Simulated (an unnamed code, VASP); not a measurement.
# Two plane-wave programs on Sn

```xyz
2
Lattice="0.0000 3.2841 3.2841 3.2841 0.0000 3.2841 3.2841 3.2841 0.0000" Properties=species:S:1:pos:R:3 pbc="T T T"
Sn    3.2841    3.2841    3.2841
Sn    4.9261    4.9261    4.9261
```

Alike in both runs: task single point; functional r2SCAN; k mesh 9 × 9 × 9; occupations fermi-dirac, width 0.1 eV; no spin polarisation.

```csv
,VASP,unnamed code
version,VASP 6.6.1,unnamed code
potentials or method,"VASP PAW PBE potentials, release 64 (Sn_d)","plane waves (500 eV) with PAW, scalar-relativistic"
plane-wave cutoff (eV),520,500
valence electrons in the cell,28,28
```

```csv
,VASP,unnamed code,unnamed code less VASP
pressure (GPa),0.0,0.0,+0.03
```

VASP's potentials were made for PBE, not for r2SCAN.

How long it took:

|  | VASP | unnamed code |
| --- | --- | --- |
| wall time | not given | 3.8 s |
| run on | 1 core | 2 threads |
| processor | Intel Xeon Platinum 8259CL (Skylake/Cascade Lake) | Arm Neoverse V1 |
| launch command | `mpirun -np 1 vasp_std > vasp.out` | `dft run input.yaml --threads 2 --pin off --max-ram 5120MiB --backend cpu --events-out ev --progress --plain --runs-dir out` |

Each run was timed once on a host shared with other jobs, which can slow it. A run may also have computed things that aren't shown. The unnamed code was a development build.
